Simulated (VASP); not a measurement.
# GaP in VASP: further runs, part 2 of 2

VASP 6.6.1.

## 4. Single point, PBE+D3(BJ) (layers slid over each other)

INCAR reads:

```
  PREC = Accurate
  ENCUT = 400
  EDIFF = 1E-6
  ISMEAR = 0
  SIGMA = 0.05
  LREAL = F
  LASPH = T
  NELM = 120
  ALGO = Normal
  ISIF = 2
  LWAVE = F
  LCHARG = F
  LDIPOL = T
  IDIPOL = 3
  DIPOL = 0.5 0.5 0.392
  GGA = PE
  IVDW = 12
  NBANDS = 26
  GGA_COMPAT = F
  NELMDL = -8
```

KPOINTS reads:

```
regular mesh
0
Gamma
  9 9 1
```

POSCAR reads:

```
GaP
1.0
    3.8812078748      0.0000000000      0.0000000000
   -1.9406039374      3.3612246170      0.0000000000
    0.0000000000      0.0000000000     18.2936109799
Ga P
2 2
Direct
    0.3333333333      0.6666666667      0.2676784532
    1.0000000000      0.0000000000      0.5386367399
    0.6666666667      0.3333333333      0.2459875202
    0.6666666667      0.3333333333      0.5169458069
```

Potentials or basis: VASP PAW PBE potentials, release 64 (Ga_d, P).

Launch:

```bash
> cat potpaw_PBE.64/Ga_d/POTCAR potpaw_PBE.64/P/POTCAR > POTCAR
> mpirun -np 1 vasp_std > vasp.out
```

OUTCAR:

```text
PREC = Accurate
   ENCUT = 400
   EDIFF = 1E-6
   ISMEAR = 0
   LREAL = F
   LASPH = T
   NELM = 120
   ISIF = 2
   GGA = PE
   IVDW = 12
   NELMDL = -8
 IVDW          = 12

 ion  position               nearest neighbor table
   1  0.333  0.667  0.268-   3 2.28   3 2.28   3 2.28
   2  0.000  0.000  0.539-   4 2.28   4 2.28   4 2.28
   3  0.667  0.333  0.246-   1 2.28   1 2.28   1 2.28
   4  0.667  0.333  0.517-   2 2.28   2 2.28   2 2.28

  LATTYP: Found a hexagonal cell.
 ALAT       =     3.8812078748
 C/A-ratio  =     4.7133808778

  Lattice vectors:

 A1 = (   3.8812078748,   0.0000000000,   0.0000000000)
 A2 = (  -1.9406039374,   3.3612246170,   0.0000000000)
 A3 = (   0.0000000000,   0.0000000000,  18.2936109799)

Analysis of symmetry for initial positions (statically):
=====================================================================
 Subroutine PRICEL returns:
 Original cell was already a primitive cell.

 Routine SETGRP: Setting up the symmetry group for a
 hexagonal supercell.

 Subroutine GETGRP returns: Found  6 space group operations
[... 162 lines left out ...]
 cond. band min:      -0.7072886951   @ k =   0.0000   0.0000   0.0000
 fundamental gap:      0.9774663260
 Fermi energy:        -1.4465549275

 k-point     1 :       0.0000    0.0000    0.0000
  band No.  band energies     occupation
      1     -16.9950      2.00000
      2     -16.8617      2.00000
      3     -16.8617      2.00000
      4     -16.8010      2.00000
      5     -16.8010      2.00000
      6     -16.2271      2.00000
[... 337 lines left out ...]
     25       5.2447      0.00000
     26       5.2889      0.00000

------------------------ aborting loop because EDIFF is reached ----------------------------------------

 vacuum level on the upper side and lower side of the slab       (xc-potential included)        -0.908         0.600

 Edisp (eV)   -0.61936

 E8    (eV) :    -0.2677

  FORCE on cell =-STRESS in cart. coord.  units (eV):
  Direction    XX          YY          ZZ          XY          YZ          ZX
  --------------------------------------------------------------------------------------
  -------------------------------------------------------------------------------------
  Total      -0.28032    -0.28032    -0.42134    -0.00000     0.00000    -0.00000
  in kB      -1.88190    -1.88190    -2.82867    -0.00000     0.00000    -0.00000
  external pressure =       -2.20 kB  Pullay stress =        0.00 kB

 VOLUME and BASIS-vectors are now :
 -----------------------------------------------------------------------------
  energy-cutoff  :      400.00
  volume of cell :      238.65
      direct lattice vectors                 reciprocal lattice vectors
     3.881207875  0.000000000  0.000000000     0.257651750  0.148755307  0.000000000
    -1.940603937  3.361224617  0.000000000     0.000000000  0.297510614  0.000000000
     0.000000000  0.000000000 18.293610980     0.000000000  0.000000000  0.054663893

 POSITION                                       TOTAL-FORCE (eV/Angst)
 -----------------------------------------------------------------------------------
     -0.00000      2.24082      4.89681        -0.000000     -0.000000      0.045674
      0.00000      0.00000      9.85361         0.000000     -0.000000     -0.016108
      1.94060      1.12041      4.50000         0.000000      0.000000      0.016463
      1.94060      1.12041      9.45681         0.000000     -0.000000     -0.046029
 -----------------------------------------------------------------------------------
    total drift:                               -0.000004     -0.000000      0.000254

  FREE ENERGIE OF THE ION-ELECTRON SYSTEM (eV)
  ---------------------------------------------------
  free  energy   TOTEN  =       -17.1408830596 eV

  energy  without entropy=      -17.1408830596  energy(sigma->0) =      -17.14088306

 vacuum level on the upper side and lower side of the slab         2.341         3.916
```

OSZICAR:

```text
N       E                     dE             d eps       ncg     rms          rms(c)
DAV:   1     0.202526449815E+03    0.20253E+03   -0.14527E+04   672   0.116E+03
DAV:   2     0.669607945722E+01   -0.19583E+03   -0.18924E+03   732   0.270E+02
DAV:   3    -0.164470924712E+02   -0.23143E+02   -0.22972E+02   772   0.100E+02
[... 17 lines left out ...]
DAV:  21    -0.165215026127E+02   -0.33858E-04   -0.22639E-06   548   0.745E-03    0.194E-03
DAV:  22    -0.165215165626E+02   -0.13950E-04   -0.85154E-07   532   0.324E-03    0.888E-04
DAV:  23    -0.165215207428E+02   -0.41802E-05   -0.16665E-07   538   0.162E-03    0.391E-04
DAV:  24    -0.165215221785E+02   -0.14357E-05   -0.84100E-08   506   0.145E-03    0.270E-04
DAV:  25    -0.165215224993E+02   -0.32075E-06   -0.23776E-08   550   0.136E-03
   1 F= -.17140883E+02 E0= -.17140883E+02  d E =-.968984E-13
```

Run time: 1.8 min. Hardware: 1 thread of Intel Xeon 8259CL, shared host; peak memory 0.31 GiB.

Results:

- Free energy: -17.1409 eV
- Largest force: 0.046 eV/Å
- Band gap on the k mesh: 0.98 eV (least direct gap 1.39 eV)
- Dispersion energy per atom: -0.155 eV

Forces on the atoms (eV/Å):
```
Ga   0.000  0.000  0.046
Ga   0.000  0.000 -0.016
P    0.000  0.000  0.016
P    0.000  0.000 -0.046
```

Caveat: the cell differs from its parent crystal (layers slid over each other).

## 5. Summary

| cell | gap on the mesh (eV) | largest force (eV/Å) |
| --- | --- | --- |
| as given, atomic positions A | 0.76 | 0.21 |
| as given, atomic positions B | 0.94 | 0.04 |
| as given, atomic positions C | 0.98 | 0.05 |

Alike in all rows: task single point; level PBE+D3(BJ); potentials or basis VASP PAW PBE potentials, release 64 (Ga_d, P); no spin polarisation; k mesh 9 × 9 × 1; cutoff (eV) 400; smearing gaussian 0.05 eV.

Total energies depend on the potentials used, so only differences within one code and one set of settings carry meaning.
